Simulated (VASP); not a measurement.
# TaC5 (F-43m) in VASP: further runs

TaC5 is run at these levels: PBE; tasks: single point.

Everything below comes from runs of VASP 6.6.1. Logs are shortened: lines on timing, memory, paths and dates and some standing lists are left out, and cuts for length are marked.

## 1. The cell of the first run

It takes space group F-43m (No. 216, cubic). The conventional cell has a = 5.841 Å, b = 5.841 Å, c = 5.841 Å, α = 90.00°, β = 90.00°, γ = 90.00°. Ta (site symmetry -43m) has 16 C at 2.49 to 2.53 Å within 3.3 Å. C (site symmetry 3m) has 3 C at 1.56 Å within 2.1 Å. Within 3.2 Å of C (site symmetry -43m) lie 12 C at 2.39 Å and 4 Ta at 2.53 Å.

The cell was generated, and may not be a known phase.

## 2. Single point, PBE

The input, INCAR:

```
SYSTEM = TaC5
PREC     = Accurate       ! precision mode
ENCUT    = 600            ! plane-wave cutoff, eV
EDIFF    = 1E-6           ! SCF threshold, eV
ISMEAR   = 0              ! smearing method
SIGMA    = 0.1            ! smearing width, eV
LREAL    = .False.        ! projectors in reciprocal space
LASPH    = .True.         ! aspherical terms in the spheres
NELM     = 120            ! most SCF steps
ALGO     = Normal         ! electronic algorithm
ISIF     = 2              ! what is computed and relaxed
LWAVE    = .False.        ! write WAVECAR
LCHARG   = .True.         ! write CHGCAR
GGA      = PE             ! functional
LELF     = .True.         ! ELF
LVHAR    = .True.       
NBANDS   = 24             ! bands
GGA_COMPAT= .False.
```

The input, KPOINTS:

```
Automatic mesh
0
Gamma
  4 4 4
  0 0 0
```

The input, POSCAR:

```
TaC5
1.0
    0.0000000000      2.9205022936      2.9205022936
    2.9205022936      0.0000000000      2.9205022936
    2.9205022936      2.9205022936      0.0000000000
Ta C
1 5
Direct
    0.0000000000      0.0000000000      0.0000000000
    0.4057175082      0.7828474754      0.4057175082
    0.4057175082      0.4057175082      0.4057175082
    0.7500000000      0.7500000000      0.7500000000
    0.7828474754      0.4057175082      0.4057175082
    0.4057175082      0.4057175082      0.7828474754
```

Potentials or basis: VASP PAW PBE potentials, release 64 (Ta_pv, C).

Command:

```
$ cat potpaw_PBE.64/Ta_pv/POTCAR potpaw_PBE.64/C/POTCAR > POTCAR
$ mpirun -np 1 vasp_std > vasp.out
```

OUTCAR:

```text
SYSTEM = TaC5
   PREC = Accurate
   ENCUT = 600
   EDIFF = 1E-6
   ISMEAR = 0
   LREAL = .False.
   LASPH = .True.
   NELM = 120
   ISIF = 2
   GGA = PE

 ion  position               nearest neighbor table
   1  0.000  0.000  0.000-   2 2.49   5 2.49   6 2.49   3 2.49   3 2.49   3 2.49   2 2.49   6 2.49
                             5 2.49   6 2.49   5 2.49   2 2.49   4 2.53   4 2.53   4 2.53   4 2.53
   2  0.406  0.783  0.406-   3 1.56   5 1.56   6 1.56   1 2.49   1 2.49   1 2.49
   3  0.406  0.406  0.406-   2 1.56   5 1.56   6 1.56   1 2.49   1 2.49   1 2.49
   4  0.750  0.750  0.750-   1 2.53   1 2.53   1 2.53   1 2.53
   5  0.783  0.406  0.406-   2 1.56   3 1.56   6 1.56   1 2.49   1 2.49   1 2.49
   6  0.406  0.406  0.783-   2 1.56   3 1.56   5 1.56   1 2.49   1 2.49   1 2.49

  LATTYP: Found a face centered cubic cell.
 ALAT       =     5.8410045872

  Lattice vectors:

 A1 = (   0.0000000000,   2.9205022936,   2.9205022936)
 A2 = (   2.9205022936,   0.0000000000,   2.9205022936)
 A3 = (   2.9205022936,   2.9205022936,   0.0000000000)

Analysis of symmetry for initial positions (statically):
=====================================================================
 Subroutine PRICEL returns:
 Original cell was already a primitive cell.

 Routine SETGRP: Setting up the symmetry group for a
 face centered cubic supercell.

 Subroutine GETGRP returns: Found 24 space group operations
 (whereof 24 operations were pure point group operations)
 out of a pool of 48 trial point group operations.

The static configuration has the point symmetry T_d .

Analysis of symmetry for dynamics (positions and initial velocities):
=====================================================================
 Subroutine PRICEL returns:
 Original cell was already a primitive cell.

 Routine SETGRP: Setting up the symmetry group for a
 face centered cubic supercell.

 Subroutine GETGRP returns: Found 24 space group operations
 (whereof 24 operations were pure point group operations)
 out of a pool of 48 trial point group operations.

The dynamic configuration has the point symmetry T_d .

 Subroutine INISYM returns: Found 24 space group operations
 (whereof 24 operations are pure point group operations),
 and found     1 'primitive' translations

----------------------------------------------------------------------------------------

                                     Primitive cell

  volume of cell :      49.8199

  direct lattice vectors                    reciprocal lattice vectors
     0.000000000  2.920502294  2.920502294    -0.171203427  0.171203427  0.171203427
     2.920502294  0.000000000  2.920502294     0.171203427 -0.171203427  0.171203427
     2.920502294  2.920502294  0.000000000     0.171203427  0.171203427 -0.171203427

  length of vectors
     4.130213953  4.130213953  4.130213953     0.296533033  0.296533033  0.296533033

  position of ions in fractional coordinates (direct lattice)
     0.000000000  0.000000000  0.000000000
     0.405717508  0.782847475  0.405717508
     0.405717508  0.405717508  0.405717508
     0.750000000  0.750000000  0.750000000
     0.782847475  0.405717508  0.405717508
     0.405717508  0.405717508  0.782847475

  ion indices of the primitive-cell ions
   primitive index   ion index
                 1           1
                 2           2
                 3           3
                 4           4
                 5           5
                 6           6

----------------------------------------------------------------------------------------

 KPOINTS: Automatic mesh

Automatic generation of k-mesh.
 Grid dimensions read from file:
 generate k-points for:    4    4    4

 Generating k-lattice:

  Cartesian coordinates                     Fractional coordinates (reciprocal lattice)
    -0.042800857  0.042800857  0.042800857     0.250000000  0.000000000  0.000000000
     0.042800857 -0.042800857  0.042800857     0.000000000  0.250000000  0.000000000
     0.042800857  0.042800857 -0.042800857     0.000000000  0.000000000  0.250000000

  Length of vectors
     0.074133258  0.074133258  0.074133258

  Shift w.r.t. Gamma in fractional coordinates (k-lattice)
     0.000000000  0.000000000  0.000000000

 Subroutine IBZKPT returns following result:
 ===========================================

 Found      8 irreducible k-points:

 Following reciprocal coordinates:
            Coordinates               Weight
  0.000000  0.000000  0.000000      1.000000
  0.250000  0.000000  0.000000      8.000000
  0.500000  0.000000  0.000000      4.000000
  0.250000  0.250000  0.000000      6.000000
  0.500000  0.250000  0.000000     24.000000
 -0.250000  0.250000  0.000000     12.000000
  0.500000  0.500000  0.000000      3.000000
 -0.250000  0.500000  0.250000      6.000000
   k-points           NKPTS =      8   k-points in BZ     NKDIM =      8   number of bands    NBANDS=     24
   number of dos      NEDOS =    301   number of ions     NIONS =      6
   total plane-waves  NPLWV =  46656
   dimension x,y,z NGX =    36 NGY =   36 NGZ =   36
   dimension x,y,z NGXF=    72 NGYF=   72 NGZF=   72
   ions per type =               1   5
   NGX,Y,Z   is equivalent  to a cutoff of  14.49, 14.49, 14.49 a.u.
   NGXF,Y,Z  is equivalent  to a cutoff of  28.98, 28.98, 28.98 a.u.
 SYSTEM =  TaC5
   PREC   = accura    normal or accurate (medium, high low for compatibility)
   ISTART =      0    job   : 0-new  1-cont  2-samecut
   ICHARG =      2    charge: 1-file 2-atom 10-const
   ISPIN  =      1    spin polarized calculation?
   LNONCOLLINEAR =      F non collinear calculations
   LSORBIT =      F    spin-orbit coupling
   LASPH  =      T    aspherical Exc in radial PAW
   ENCUT  =  600.0 eV  44.10 Ry    6.64 a.u.   8.25  8.25  8.25*2*pi/ulx,y,z
   NELM   =    120;   NELMIN=  2; NELMDL= -5     # of ELM steps
   EDIFF  = 0.1E-05   stopping-criterion for ELM
   LREAL  =      F    real-space projection
   EDIFFG = 0.1E-04   stopping-criterion for IOM
   NSW    =      0    number of steps for IOM
   IBRION =     -1    ionic relax: 0-MD 1-quasi-New 2-CG
   NFREE  =      0    steps in history (QN), initial steepest desc. (CG)
   ISIF   =      2    stress and relaxation
   ISYM   =      2    0-nonsym 1-usesym 2-fastsym
   POTIM  = 0.5000    time-step for ionic-motion
   TEBEG  =    0.0;   TEEND  =   0.0 temperature during run
   PSTRESS=    0.0 pullay stress
   NELECT =      31.0000    total number of electrons
   NUPDOWN=      -1.0000    fix difference up-down
   EMIN   =  10.00;   EMAX   =-10.00  energy-range for DOS
   EFERMI =   0.00;   METHOD = LEGACY
   ISMEAR =     0;   SIGMA  =   0.10  broadening in eV -4-tet -1-fermi 0-gaus
   EFERMI_NEDOS =   21; number of points for ismear=-14 and -15
   IALGO  =     38    algorithm
   IMIX   =      4    mixing-type and parameters
     AMIX     =   0.40;   BMIX     =  1.00
     AMIX_MAG =   1.60;   BMIX_MAG =  1.00
  volume/ion in A,a.u.               =       8.30        56.03
  Fermi-wavevector in a.u.,A,eV,Ry     =   1.397637  2.641152 26.577488  1.953390
  Thomas-Fermi vector in A             =   2.520874
   LORBIT       =      0    0 simple, 1 ext, 2 COOP (PROOUT), +10 PAW based schemes
   GGA     = PE    functional components
   LHFCALC =     F    Hartree Fock is set to
   AEXX    =    0.0000 exact exchange contribution
   IVDW    =     0    specifies the selected vdW correction
   LEPSILON=     F    determine dielectric tensor
   LRPA    =     F    only Hartree local field effects (RPA)
 non-spin polarized calculation
 Gauss-broadening in eV      SIGMA  =   0.10
  energy-cutoff  :      600.00
  volume of cell :       49.82
 maximum number of plane-waves:      1687
 NGX is ok and might be reduce to    36
   NGX = 17   NGY = 17   NGZ = 17

 number of electron      31.0000001 magnetization

 Free energy of the ion-electron system (eV)
  ---------------------------------------------------
  ext. energy  EPLUGINS =         0.00000000
  ---------------------------------------------------
  free energy    TOTEN  =       -44.04080868 eV

  energy without entropy =      -44.01971092  energy(sigma->0) =      -44.03025980

 E-fermi :   7.6380     XC(G=0): -12.8708

 val. band max:        7.6227983334   @ k =   0.5000   0.2500   0.0000
 cond. band min:       7.8434831329   @ k =   0.5000   0.0000   0.0000
 fundamental gap:      0.2206847995
 Fermi energy:         7.6379611981

 k-point     1 :       0.0000    0.0000    0.0000
  band No.  band energies     occupation
      1     -27.8781      2.00000
      2     -27.8781      2.00000
      3     -27.8781      2.00000
      4     -13.7379      2.00000
      5      -3.7186      2.00000
      6      -1.7708      2.00000
[... 16 lines left out ...]
     23      15.6381      0.00000
     24      15.6381      0.00000

 k-point     2 :       0.2500    0.0000    0.0000
  band No.  band energies     occupation
      1     -27.9031      2.00000
      2     -27.8812      2.00000
      3     -27.8812      2.00000
      4     -13.5057      2.00000
      5      -4.9784      2.00000
      6      -2.3843      2.00000
[... 16 lines left out ...]
     23      15.3151      0.00000
     24      15.3152      0.00000

 k-point     3 :       0.5000    0.0000    0.0000
  band No.  band energies     occupation
      1     -27.9279      2.00000
      2     -27.8842      2.00000
      3     -27.8842      2.00000
      4     -13.2526      2.00000
      5      -5.8415      2.00000
      6      -2.8254      2.00000
[... 16 lines left out ...]
     23      13.9168      0.00000
     24      15.2036      0.00000

 k-point     4 :       0.2500    0.2500    0.0000
  band No.  band energies     occupation
      1     -27.9010      2.00000
      2     -27.8870      2.00000
      3     -27.8870      2.00000
      4     -13.4710      2.00000
      5      -5.0038      2.00000
      6      -2.4479      2.00000
[... 16 lines left out ...]
     23      13.5106      0.00000
     24      15.5443      0.00000

 k-point     5 :       0.5000    0.2500    0.0000
  band No.  band energies     occupation
      1     -27.9183      2.00000
      2     -27.8968      2.00000
      3     -27.8901      2.00000
      4     -13.2707      2.00000
      5      -5.3555      2.00000
      6      -3.6641      2.00000
[... 16 lines left out ...]
     23      13.4851      0.00000
     24      14.8490      0.00000

 k-point     6 :      -0.2500    0.2500    0.0000
  band No.  band energies     occupation
      1     -27.9135      2.00000
      2     -27.8979      2.00000
      3     -27.8842      2.00000
      4     -13.3058      2.00000
      5      -5.3494      2.00000
      6      -3.6667      2.00000
[... 16 lines left out ...]
     23      14.3784      0.00000
     24      15.0409      0.00000

 k-point     7 :       0.5000    0.5000    0.0000
  band No.  band energies     occupation
      1     -27.9220      2.00000
      2     -27.8959      2.00000
      3     -27.8959      2.00000
      4     -13.2864      2.00000
      5      -5.2562      2.00000
      6      -2.8243      2.00000
[... 16 lines left out ...]
     23      12.9729      0.00000
     24      15.2229      0.00000

 k-point     8 :      -0.2500    0.5000    0.2500
  band No.  band energies     occupation
      1     -27.9100      2.00000
      2     -27.9079      2.00000
      3     -27.8968      2.00000
      4     -13.2375      2.00000
      5      -5.0674      2.00000
      6      -3.7788      2.00000
[... 16 lines left out ...]
     23      13.7188      0.00000
     24      14.3707      0.00000

------------------------ aborting loop because EDIFF is reached ----------------------------------------

  FORCE on cell =-STRESS in cart. coord.  units (eV):
  Direction    XX          YY          ZZ          XY          YZ          ZX
  --------------------------------------------------------------------------------------
  -------------------------------------------------------------------------------------
  Total        0.0931136      0.0931136      0.0931136      0.0000000      0.0000000     -0.0000000
  in kB        2.9944781      2.9944781      2.9944781      0.0000000      0.0000000     -0.0000000
  external PRESSURE =       2.9944781 kB  Pullay stress =       0.0000000 kB

 VOLUME and BASIS-vectors are now :
 -----------------------------------------------------------------------------
  energy-cutoff  :      600.00
  volume of cell :       49.82
      direct lattice vectors                 reciprocal lattice vectors
     0.000000000  2.920502294  2.920502294    -0.171203427  0.171203427  0.171203427
     2.920502294  0.000000000  2.920502294     0.171203427 -0.171203427  0.171203427
     2.920502294  2.920502294  0.000000000     0.171203427  0.171203427 -0.171203427

 POSITION                                       TOTAL-FORCE (eV/Angst)
 -----------------------------------------------------------------------------------
      0.00000      0.00000      0.00000        -0.000000     -0.000000     -0.000000
      3.47121      2.36980      3.47121         0.065183     -0.065183      0.065183
      2.36980      2.36980      2.36980        -0.065183     -0.065183     -0.065183
      4.38075      4.38075      4.38075        -0.000000     -0.000000     -0.000000
      2.36980      3.47121      3.47121        -0.065183      0.065183      0.065183
      3.47121      3.47121      2.36980         0.065183      0.065183     -0.065183
 -----------------------------------------------------------------------------------
    total drift:                               -0.000000     -0.000000     -0.000000

  FREE ENERGIE OF THE ION-ELECTRON SYSTEM (eV)
  ---------------------------------------------------
  free  energy   TOTEN  =       -44.0408086770 eV

  energy  without entropy=      -44.0197109177  energy(sigma->0) =      -44.03025980
```

It took 17 s on 1 thread of Intel Xeon 8481C, shared host; peak memory 0.2 GiB.

Results:

- Free energy: -44.0408 eV
- Pressure: 0.3 GPa
- Largest force: 0.113 eV/Å
- Band gap on the k mesh: zero (an odd number of electrons rules out a gap without spin polarisation)

Forces in eV/Å, atoms in the order of the input:
```
Ta   0.000  0.000  0.000
C    0.065 -0.065  0.065
C   -0.065 -0.065 -0.065
C    0.000  0.000  0.000
C   -0.065  0.065  0.065
C    0.065  0.065 -0.065
```

Caveat: the k points lie up to 0.47 Å⁻¹ apart, too coarse for converged energies and pressures of a metal; spin-orbit coupling is left out, which moves the levels of the heavy elements; an odd number of electrons without spin polarisation forces a metal; a magnetic or distorted state may lie lower.

## 3. Single point, PBE

The input, INCAR:

```
PREC = Accurate
ENCUT = 600
EDIFF = 1E-6
ISMEAR = 0
SIGMA = 0.1
LREAL = False
LASPH = True
NELM = 120
ALGO = Normal
ISIF = 2
LWAVE = False
LCHARG = False
GGA = PE
NBANDS = 24
GGA_COMPAT = False
```

The input, KPOINTS:

```
Automatic mesh
0
Gamma
  6 6 6
```

The input, POSCAR:

```
TaC5
1.0
    0.0000000000      2.9209692350      2.9209692350
    2.9209692350      0.0000000000      2.9209692350
    2.9209692350      2.9209692350      0.0000000000
Ta C
1 5
Direct
    0.0000000000      0.0000000000      0.0000000000
    0.2164407236      0.5945197588      0.5945197588
    0.5945197588      0.2164407236      0.5945197588
    0.2500000000      0.2500000000      0.2500000000
    0.5945197588      0.5945197588      0.2164407236
    0.5945197588      0.5945197588      0.5945197588
```

Potentials or basis: VASP PAW PBE potentials, release 64 (Ta_pv, C).

Command:

```
$ cat potpaw_PBE.64/Ta_pv/POTCAR potpaw_PBE.64/C/POTCAR > POTCAR
$ mpirun -np 1 vasp_std > vasp.out
```

Wall time 42 s (1 thread of Intel Xeon 8481C, shared host); peak memory 0.21 GiB.

It converged, with:

```yaml
Free_energy: -43.9520 eV
Pressure: 0.3 GPa
Largest_force: 0.105 eV/Å
Band_gap_on_the_k_mesh: zero (an odd number of electrons rules out a gap without spin polarisation)
```

Forces on the atoms (eV/Å):
```
Ta   0.000  0.000  0.000
C    0.061 -0.061 -0.061
C   -0.061  0.061 -0.061
C    0.000  0.000  0.000
C   -0.061 -0.061  0.061
C    0.061  0.061  0.061
```

Levels at points of the mesh, in eV from the Fermi level:
| k point | band 12 | band 13 | band 14 | band 15 | band 16 | band 17 | band 18 | band 19 | band 20 | band 21 |
| --- | --- | --- | --- | --- | --- | --- | --- | --- | --- | --- |
| (0.00, 0.00, 0.00) | -5.82 | -5.23 | -5.23 | 1.06 | 1.06 | 1.06 | 4.74 | 4.74 | 4.74 | 5.70 |
| (0.50, 0.00, 0.00) | -2.38 | -2.32 | -2.32 | -1.10 | -1.10 | 0.24 | 2.64 | 2.64 | 3.35 | 4.38 |
| (0.50, 0.50, 0.00) | -3.94 | -1.18 | -1.18 | -0.51 | -0.51 | 1.81 | 1.81 | 1.94 | 3.84 | 4.07 |

Caveat: spin-orbit coupling is left out, which moves the levels of the heavy elements; an odd number of electrons without spin polarisation forces a metal; a magnetic or distorted state may lie lower.

The gap in the log of VASP goes by the Fermi energy; the results here count the filled bands.